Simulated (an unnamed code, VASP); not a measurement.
One calculation of BiPt, two programs

```
Pt Bi
1.0
     0.00000    2.85467    2.85467
     2.85467    0.00000    2.85467
     2.85467    2.85467    0.00000
Pt Bi
1 1
Cartesian
  2.8547 2.8547 2.8547
  0.0000 0.0000 0.0000
```

Alike in both runs: task single point; functional r2SCAN; k mesh 10 × 10 × 10; occupations gaussian, width 0.05 eV; no spin polarisation.

|  | VASP | unnamed code |
| --- | --- | --- |
| version | VASP 6.6.1 | unnamed code |
| potentials or method | VASP PAW PBE potentials, release 64 (Pt, Bi_d) | scalar-relativistic, plane waves, PAW |
| plane-wave cutoff (eV) | 550 | 500 |
| valence electrons in the cell | 25 | 33 |

The unnamed code gave:

```
gap on the k mesh at the Fermi level (eV) : none
pressure (GPa)                            : -1.2
```

Which values does VASP return?

gap on the k mesh at the Fermi level (eV): none; pressure (GPa): -0.9.

VASP's potentials were made for PBE, not for r2SCAN. A gap of «none» marks a metal or a gap that the smearing closes. VASP's potentials hold 25 valence electrons a cell and the unnamed code's 33, so a difference there can come from the potentials and not from the codes.

Neither program's run includes spin-orbit coupling.

How long it took:

- unnamed code: 3 s of wall time on 2 threads of an Arm Neoverse V2, started by `dft run input.yaml --threads 2 --pin off --max-ram 2662MiB --backend cpu --events-out ev --progress --plain --runs-dir out`.

Each run was timed once on a host shared with other jobs, which can slow it. A time includes anything else that the run computed. The unnamed code was a development build.
